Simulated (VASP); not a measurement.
# Li (Pm-3m) in VASP: notebook

Runs on Li. Level: PBEsol. Tasks: single point.

Program: VASP 6.6.1. These are calculated values, not measurements. Logs are shortened: lines on timing, memory, paths and dates and some standing lists are left out, and cuts for length are marked.

## (1) The cell of the first run

The structure is cubic, space group Pm-3m (No. 221). The conventional cell has a = 2.744 Å, b = 2.744 Å, c = 2.744 Å, α = 90.00°, β = 90.00°, γ = 90.00°. Within 3.6 Å of Li (site symmetry m-3m) lie 6 Li at 2.74 Å.

This isn't the form of Li at room conditions, which is bcc.

## (2) Single point, PBEsol

Input file INCAR:

```
PREC = Accurate
ENCUT = 750
EDIFF = 1E-6
ISMEAR = -1
SIGMA = 0.1
LREAL = F
LASPH = T
NELM = 120
ALGO = Normal
ISIF = 2
LWAVE = F
LCHARG = T
GGA = PS
LELF = T
LVHAR = T
NBANDS = 8
GGA_COMPAT = F
```

Input file KPOINTS:

```
Automatic mesh
0
Gamma
  15 15 15
```

Input file POSCAR:

```
Li
1.0
    2.7439432851      0.0000000000      0.0000000000
    0.0000000000      2.7439432851      0.0000000000
    0.0000000000      0.0000000000      2.7439432851
Li
1
Direct
    0.0000000000      0.0000000000      0.0000000000
```

Potentials or basis: VASP PAW PBE potentials, release 64 (Li_sv).

Started as:

```bash
> cat potpaw_PBE.64/Li_sv/POTCAR > POTCAR
> mpirun -np 1 vasp_std > vasp.out
```

OUTCAR:

```text
PREC = Accurate
   ENCUT = 750
   EDIFF = 1E-6
   ISMEAR = -1
   LREAL = F
   LASPH = T
   NELM = 120
   ISIF = 2
   GGA = PS

 ion  position               nearest neighbor table
   1  0.000  0.000  0.000-

  LATTYP: Found a simple cubic cell.
 ALAT       =     2.7439432851

  Lattice vectors:

 A1 = (   2.7439432851,   0.0000000000,   0.0000000000)
 A2 = (   0.0000000000,   2.7439432851,   0.0000000000)
 A3 = (   0.0000000000,   0.0000000000,   2.7439432851)

Analysis of symmetry for initial positions (statically):
=====================================================================
 Subroutine PRICEL returns:
 Original cell was already a primitive cell.

 Routine SETGRP: Setting up the symmetry group for a
 simple cubic supercell.

 Subroutine GETGRP returns: Found 48 space group operations
 (whereof 48 operations were pure point group operations)
 out of a pool of 48 trial point group operations.

The static configuration has the point symmetry O_h .

Analysis of symmetry for dynamics (positions and initial velocities):
=====================================================================
 Subroutine PRICEL returns:
 Original cell was already a primitive cell.

 Routine SETGRP: Setting up the symmetry group for a
 simple cubic supercell.

 Subroutine GETGRP returns: Found 48 space group operations
 (whereof 48 operations were pure point group operations)
 out of a pool of 48 trial point group operations.

The dynamic configuration has the point symmetry O_h .

 Subroutine INISYM returns: Found 48 space group operations
 (whereof 48 operations are pure point group operations),
 and found     1 'primitive' translations

----------------------------------------------------------------------------------------

                                     Primitive cell

  volume of cell :      20.6598

  direct lattice vectors                    reciprocal lattice vectors
     2.743943285  0.000000000  0.000000000     0.364439019  0.000000000  0.000000000
     0.000000000  2.743943285  0.000000000     0.000000000  0.364439019  0.000000000
     0.000000000  0.000000000  2.743943285     0.000000000  0.000000000  0.364439019

  length of vectors
     2.743943285  2.743943285  2.743943285     0.364439019  0.364439019  0.364439019

  position of ions in fractional coordinates (direct lattice)
     0.000000000  0.000000000  0.000000000

  ion indices of the primitive-cell ions
   primitive index   ion index
                 1           1

----------------------------------------------------------------------------------------

 KPOINTS: Automatic mesh

Automatic generation of k-mesh.
 Grid dimensions read from file:
 generate k-points for:   15   15   15

 Generating k-lattice:

  Cartesian coordinates                     Fractional coordinates (reciprocal lattice)
     0.024295935  0.000000000  0.000000000     0.066666667  0.000000000  0.000000000
     0.000000000  0.024295935  0.000000000     0.000000000  0.066666667  0.000000000
     0.000000000  0.000000000  0.024295935     0.000000000  0.000000000  0.066666667

  Length of vectors
     0.024295935  0.024295935  0.024295935

  Shift w.r.t. Gamma in fractional coordinates (k-lattice)
     0.000000000  0.000000000  0.000000000

 Subroutine IBZKPT returns following result:
 ===========================================

 Found    120 irreducible k-points:

 Following reciprocal coordinates:
            Coordinates               Weight
  0.000000  0.000000  0.000000      1.000000
  0.066667  0.000000  0.000000      6.000000
  0.133333  0.000000  0.000000      6.000000
  0.200000  0.000000  0.000000      6.000000
  0.266667  0.000000  0.000000      6.000000
  0.333333  0.000000  0.000000      6.000000
[... 16 lines left out ...]
  0.266667  0.200000  0.000000     24.000000
  0.333333  0.200000  0.000000     24.000000
 [... further k-points ...]
   k-points           NKPTS =    120   k-points in BZ     NKDIM =    120   number of bands    NBANDS=      8
   number of dos      NEDOS =    301   number of ions     NIONS =      1
   total plane-waves  NPLWV =  21952
   dimension x,y,z NGX =    28 NGY =   28 NGZ =   28
   dimension x,y,z NGXF=    56 NGYF=   56 NGZF=   56
   ions per type =               1
   NGX,Y,Z   is equivalent  to a cutoff of  16.96, 16.96, 16.96 a.u.
   NGXF,Y,Z  is equivalent  to a cutoff of  33.93, 33.93, 33.93 a.u.
 SYSTEM =  unknown system
   PREC   = accura    normal or accurate (medium, high low for compatibility)
   ISTART =      0    job   : 0-new  1-cont  2-samecut
   ICHARG =      2    charge: 1-file 2-atom 10-const
   ISPIN  =      1    spin polarized calculation?
   LNONCOLLINEAR =      F non collinear calculations
   LSORBIT =      F    spin-orbit coupling
   LASPH  =      T    aspherical Exc in radial PAW
   ENCUT  =  750.0 eV  55.12 Ry    7.42 a.u.   6.13  6.13  6.13*2*pi/ulx,y,z
   NELM   =    120;   NELMIN=  2; NELMDL= -5     # of ELM steps
   EDIFF  = 0.1E-05   stopping-criterion for ELM
   LREAL  =      F    real-space projection
   EDIFFG = 0.1E-04   stopping-criterion for IOM
   NSW    =      0    number of steps for IOM
   IBRION =     -1    ionic relax: 0-MD 1-quasi-New 2-CG
   NFREE  =      0    steps in history (QN), initial steepest desc. (CG)
   ISIF   =      2    stress and relaxation
   ISYM   =      2    0-nonsym 1-usesym 2-fastsym
   POTIM  = 0.5000    time-step for ionic-motion
   TEBEG  =    0.0;   TEEND  =   0.0 temperature during run
   PSTRESS=    0.0 pullay stress
   NELECT =       3.0000    total number of electrons
   NUPDOWN=      -1.0000    fix difference up-down
   EMIN   =  10.00;   EMAX   =-10.00  energy-range for DOS
   EFERMI =   0.00;   METHOD = LEGACY
   ISMEAR =    -1;   SIGMA  =   0.10  broadening in eV -4-tet -1-fermi 0-gaus
   EFERMI_NEDOS =   21; number of points for ismear=-14 and -15
   IALGO  =     38    algorithm
   IMIX   =      4    mixing-type and parameters
     AMIX     =   0.40;   BMIX     =  1.00
     AMIX_MAG =   1.60;   BMIX_MAG =  1.00
  volume/ion in A,a.u.               =      20.66       139.42
  Fermi-wavevector in a.u.,A,eV,Ry     =   0.860479  1.626069 10.074074  0.740424
  Thomas-Fermi vector in A             =   1.977989
   LORBIT       =      0    0 simple, 1 ext, 2 COOP (PROOUT), +10 PAW based schemes
   GGA     = PS    functional components
   LHFCALC =     F    Hartree Fock is set to
   AEXX    =    0.0000 exact exchange contribution
   IVDW    =     0    specifies the selected vdW correction
   LEPSILON=     F    determine dielectric tensor
   LRPA    =     F    only Hartree local field effects (RPA)
 non-spin polarized calculation
  energy-cutoff  :      750.00
  volume of cell :       20.66
 maximum number of plane-waves:       975
 NGX is ok and might be reduce to    28

 number of electron       3.0000002 magnetization

 Free energy of the ion-electron system (eV)
  ---------------------------------------------------
  ext. energy  EPLUGINS =         0.00000000
  ---------------------------------------------------
  free energy    TOTEN  =        -1.85340341 eV

  energy without entropy =       -1.83901170  energy(sigma->0) =       -1.84620755

 E-fermi :   0.5344     XC(G=0):  -6.9699

 val. band max:        0.5124769836   @ k =   0.4667   0.2000   0.0000
 cond. band min:       0.5553137540   @ k =   0.4000   0.2667   0.0667
 fundamental gap:      0.0428367704
 Fermi energy:         0.5343782985

 k-point     1 :       0.0000    0.0000    0.0000
  band No.  band energies     occupation
      1     -45.6415      2.00000
      2      -2.9352      2.00000
      3      12.4029      0.00000
      4      12.4029      0.00000
      5      12.4029      0.00000
      6      14.7419      0.00000
      7      14.7419      0.00000
      8      20.8755      0.00000

 k-point     2 :       0.0667    0.0000    0.0000
  band No.  band energies     occupation
      1     -45.6406      2.00000
      2      -2.8694      2.00000
      3      11.1864      0.00000
      4      12.4804      0.00000
      5      12.4804      0.00000
      6      14.8288      0.00000
      7      16.0495      0.00000
      8      20.8393      0.00000

 k-point     3 :       0.1333    0.0000    0.0000
  band No.  band energies     occupation
      1     -45.6380      2.00000
      2      -2.6726      2.00000
      3       9.3772      0.00000
      4      12.7111      0.00000
      5      12.7111      0.00000
      6      15.0891      0.00000
      7      18.0046      0.00000
      8      20.8572      0.00000

 k-point     4 :       0.2000    0.0000    0.0000
  band No.  band energies     occupation
      1     -45.6341      2.00000
      2      -2.3468      2.00000
      3       7.6346      0.00000
      4      13.0877      0.00000
      5      13.0877      0.00000
      6      15.5214      0.00000
      7      19.1859      0.00000
      8      21.6753      0.00000

 k-point     5 :       0.2667    0.0000    0.0000
  band No.  band energies     occupation
      1     -45.6297      2.00000
      2      -1.8995      2.00000
      3       6.0365      0.00000
      4      13.5940      0.00000
      5      13.5940      0.00000
      6      16.1219      0.00000
      7      19.2016      0.00000
      8      23.5138      0.00000
[... 177 lines left out ...]
 k-point    22 :       0.2000    0.2000    0.0000
  band No.  band energies     occupation
      1     -45.6270      2.00000
      2      -1.7369      2.00000
      3       7.1986      0.00000
      4       9.7601      0.00000
      5      13.7645      0.00000
      6      17.6363      0.00000
      7      19.4608      0.00000
      8      22.7461      0.00000

 k-point    23 :       0.2667    0.2000    0.0000
  band No.  band energies     occupation
      1     -45.6227      2.00000
      2      -1.2724      2.00000
      3       6.1555      0.00000
      4       9.7486      0.00000
      5      14.2631      0.00000
      6      16.6436      0.00000
      7      19.6363      0.00000
      8      23.8600      0.00000

 k-point    24 :       0.3333    0.2000    0.0000
  band No.  band energies     occupation
      1     -45.6185      2.00000
      2      -0.6950      1.99999
      3       4.9215      0.00000
      4      10.2210      0.00000
      5      14.8514      0.00000
      6      15.3819      0.00000
      7      19.9551      0.00000
      8      23.1150      0.00000

 [... further k-points ...]

------------------------ aborting loop because EDIFF is reached ----------------------------------------

  FORCE on cell =-STRESS in cart. coord.  units (eV):
  Direction    XX          YY          ZZ          XY          YZ          ZX
  --------------------------------------------------------------------------------------
  -------------------------------------------------------------------------------------
  Total       -0.0319144     -0.0319144     -0.0319144      0.0000000     -0.0000000      0.0000000
  in kB       -2.4749837     -2.4749837     -2.4749837      0.0000000     -0.0000000      0.0000000
  external PRESSURE =      -2.4749837 kB  Pullay stress =       0.0000000 kB

 VOLUME and BASIS-vectors are now :
 -----------------------------------------------------------------------------
  energy-cutoff  :      750.00
  volume of cell :       20.66
      direct lattice vectors                 reciprocal lattice vectors
     2.743943285  0.000000000  0.000000000     0.364439019  0.000000000  0.000000000
     0.000000000  2.743943285  0.000000000     0.000000000  0.364439019  0.000000000
     0.000000000  0.000000000  2.743943285     0.000000000  0.000000000  0.364439019

 POSITION                                       TOTAL-FORCE (eV/Angst)
 -----------------------------------------------------------------------------------
      0.00000      0.00000      0.00000         0.000000      0.000000      0.000000
 -----------------------------------------------------------------------------------
    total drift:                               -0.000000     -0.000000     -0.000000

  FREE ENERGIE OF THE ION-ELECTRON SYSTEM (eV)
  ---------------------------------------------------
  free  energy   TOTEN  =        -1.8534034076 eV

  energy  without entropy=       -1.8390117010  energy(sigma->0) =       -1.84620755
```

Wall time 29 s (1 thread of Intel Xeon 8481C, shared host); peak memory 0.16 GiB.

What came out:

```yaml
Free_energy: -1.8534 eV
Pressure: -0.2 GPa
Band_gap_on_the_k_mesh: zero (an odd number of electrons rules out a gap without spin polarisation)
```

Caveat: the PAW data sets were made with another functional, which shifts forces and pressure a little.

## (3) Single point, PBEsol

This run uses another cell than the first one, of 20.46 Å³/atom.

Input file INCAR:

```
SYSTEM = Li
PREC = Accurate
ENCUT = 750
EDIFF = 1E-6
ISMEAR = -1
SIGMA = 0.1
LREAL = .False.
LASPH = .True.
NELM = 120
ALGO = Normal
ISIF = 2
LWAVE = .False.
LCHARG = .True.
GGA = PS
LELF = .True.
LVHAR = .True.
NBANDS = 8
GGA_COMPAT = .False.
```

Input file KPOINTS:

```
Automatic mesh
0
Gamma
  15 15 15
  0 0 0
```

Input file POSCAR:

```
Li
1.0
    2.7348573136      0.0000000000      0.0000000000
    0.0000000000      2.7348573136      0.0000000000
    0.0000000000      0.0000000000      2.7348573136
Li
1
Direct
    0.0000000000      0.0000000000      0.0000000000
```

Potentials or basis: VASP PAW PBE potentials, release 64 (Li_sv).

Started as:

```bash
> cat potpaw_PBE.64/Li_sv/POTCAR > POTCAR
> mpirun -np 1 vasp_std > vasp.out
```

Run time: 8.4 s. Hardware: 1 thread of Intel Xeon 8481C, shared host; peak memory 0.15 GiB.

The run converged. Its results:

```
Free energy            : -1.8535 eV
Pressure               : -0.1 GPa
Band gap on the k mesh : zero (an odd number of electrons rules out a gap without spin polarisation)
```

Levels at points of the mesh, in eV from the Fermi level:
| k point | band 1 | band 2 | band 3 | band 4 | band 5 | band 6 |
| --- | --- | --- | --- | --- | --- | --- |
| (0.00, 0.00, 0.00) | -46.16 | -3.48 | 11.95 | 11.95 | 11.95 | 14.30 |

Caveat: the PAW data sets were made with another functional, which shifts forces and pressure a little.

The gap in the log of VASP goes by the Fermi energy; the results here count the filled bands.